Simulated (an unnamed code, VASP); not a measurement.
# One calculation of BF, two programs

```xyz
4
Lattice="1.2180 -5.6276 0.0000 1.2180 5.6276 0.0000 0.0000 0.0000 3.0881" Properties=species:S:1:pos:R:3 pbc="T T T"
B     1.2180   -0.4033    0.7720
B     1.2180    0.4033    2.3161
F     1.2180    4.2196    0.7720
F     1.2180   -4.2196    2.3161
```

Change from the starting cell: species swapped into the BaSi type (Cmcm, No. 63).

Alike in both runs: task relaxation of cell and atoms; functional PBE; k mesh 12 × 12 × 10; occupations gaussian, width 0.02 eV; no spin polarisation.

|  | VASP | unnamed code |
| --- | --- | --- |
| version | VASP 6.6.1 | unnamed code |
| potentials or method | VASP PAW PBE potentials, release 64 (B, F) | scalar-relativistic, plane waves, PAW |
| plane-wave cutoff (eV) | 600 | 420 |
| valence electrons in the cell | 20 | 20 |

The unnamed code gave:

| Quantity | Value |
| --- | --- |
| gap on the k mesh at the Fermi level, each at its own relaxed structure (eV) | 1.52 |
| relaxed volume (Å³/atom) | 11.13 |
| relaxed length of the cell vector where the two differ most in proportion (Å) | 6.052 |

Q: What did VASP give for the same quantities?

A: gap on the k mesh at the Fermi level, each at its own relaxed structure (eV): 1.49; relaxed volume (Å³/atom): 10.59; relaxed length of the cell vector where the two differ most in proportion (Å): 5.760.

One of these differences is far larger than is usual between the two programs; its cause wasn't traced.

How long it took:

|  | VASP | unnamed code |
| --- | --- | --- |
| wall time | not given | 168 s |
| run on | 1 core | 1 thread |
| processor | Intel Xeon Platinum 8488C (Sapphire Rapids) | Intel Xeon Platinum 8375C (Ice Lake) |
| launch command | `mpirun -np 1 vasp_std > vasp.out` | `dft run input.yaml --threads 1 --pin off --max-ram 2560MiB --backend cpu --events-out ev --progress --plain --runs-dir out` |

Each time is that of a single run on a host shared with other jobs, which can slow it. The unnamed code's time covers its whole relaxation, of 19 steps. The unnamed code was a development build.
